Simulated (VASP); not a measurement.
LaN:

```
La N
1.0
     0.00000    2.66591    2.99514
     2.66591    0.00000    2.99514
     2.66591    2.66591    0.00000
La N
1 1
Direct
  0.00000 0.00000 0.00000
  0.25000 0.25000 0.25000
```

This cell differs from its parent crystal: epitaxial xy strain -4.9%.

Base run:

- Program: VASP 6.6.1
- Functional: PBE
- Potentials or basis: VASP PAW PBE potentials, release 64 (La, N)
- Cutoff: 600 eV
- k mesh: 8 × 8 × 8
- Occupations: fermi-dirac, width 0.02 eV
- Spin: no spin polarisation

Its results: band gap on the k mesh 1.17 eV (least direct gap 1.99 eV); pressure 2.6 GPa.

Q: The run is repeated on the same cell with these changes: functional from PBE to r2SCAN; cutoff from 600 eV to 660 eV; occupations from fermi-dirac, width 0.02 eV to gaussian, width 0.01 eV. What comes out?

A: Band gap on the k mesh 1.52 eV (least direct gap 2.24 eV); pressure 2.2 GPa.

Caveats: the structure was generated, so it needn't be the stable form of LaN; spin-orbit coupling is left out, which moves the levels of the heavy elements; the PAW data sets were made with another functional, which shifts forces and pressure a little (at least some runs).

A k mesh can miss the band edges.

Wall times with 2 atoms in the input: PBE single point, 58 s; r2SCAN single point, 4.2 min. They ran on one MPI rank of Intel Xeon 8481C. Launch command: `mpirun -np 1 vasp_std > vasp.out`. This isn't a like-for-like benchmark. The hosts were shared with other jobs.
